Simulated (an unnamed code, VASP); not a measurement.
# BN in VASP and in the unnamed code

```
CELL_PARAMETERS angstrom
2.56975 0.00000 0.00000
-1.28488 2.22547 0.00000
0.00000 0.00000 4.23694
ATOMIC_POSITIONS crystal
B 0.33333 0.66667 0.99960
B 0.66667 0.33333 0.49960
N 0.33333 0.66667 0.37440
N 0.66667 0.33333 0.87440
```

Change from the starting cell: strained cell.

Alike in both runs: functional LDA; k mesh 9 × 9 × 6; occupations gaussian, width 0.02 eV; no spin polarisation.

The unnamed code relaxed the structure, and its values are those at the end. VASP's run is a single point on that final structure, the one shown.

```csv
,VASP,unnamed code
version,VASP 6.6.1,unnamed code
potentials or method,"VASP PAW LDA potentials, release 64 (B, N), cutoff 600 eV","scalar-relativistic, plane waves, PAW"
valence electrons in the cell,16,16
```

|  | VASP | unnamed code | unnamed code less VASP |
| --- | --- | --- | --- |
| gap on the k mesh at the Fermi level (eV) | 5.02 | 5.04 | +0.019 |
| least direct gap on the mesh (eV) | 8.02 | 8.03 | +0.005 |
| pressure (GPa) | -18.2 | -18.9 | -0.71 |

LDA's correlation is that of Perdew and Zunger in VASP and of Perdew and Wang (1992) in the unnamed code. The unnamed code's warnings: stress scf threshold loose.

Run times:

|  | VASP | unnamed code |
| --- | --- | --- |
| wall time | not given | 1.6 s |
| run on | 1 core | 4 threads |
| processor | Intel Xeon 6975P-C | Intel Xeon Platinum 8259CL (Skylake/Cascade Lake) |
| launch command | `mpirun -np 1 vasp_std > vasp.out` | `dft run input.yaml --threads 4 --pin off --max-ram 10240MiB --backend cpu --events-out ev --progress --plain --runs-dir out` |

Each run was timed once on a shared host, so it is rough. The unnamed code's time covers its whole relaxation, of 4 steps. The unnamed code was a development build.
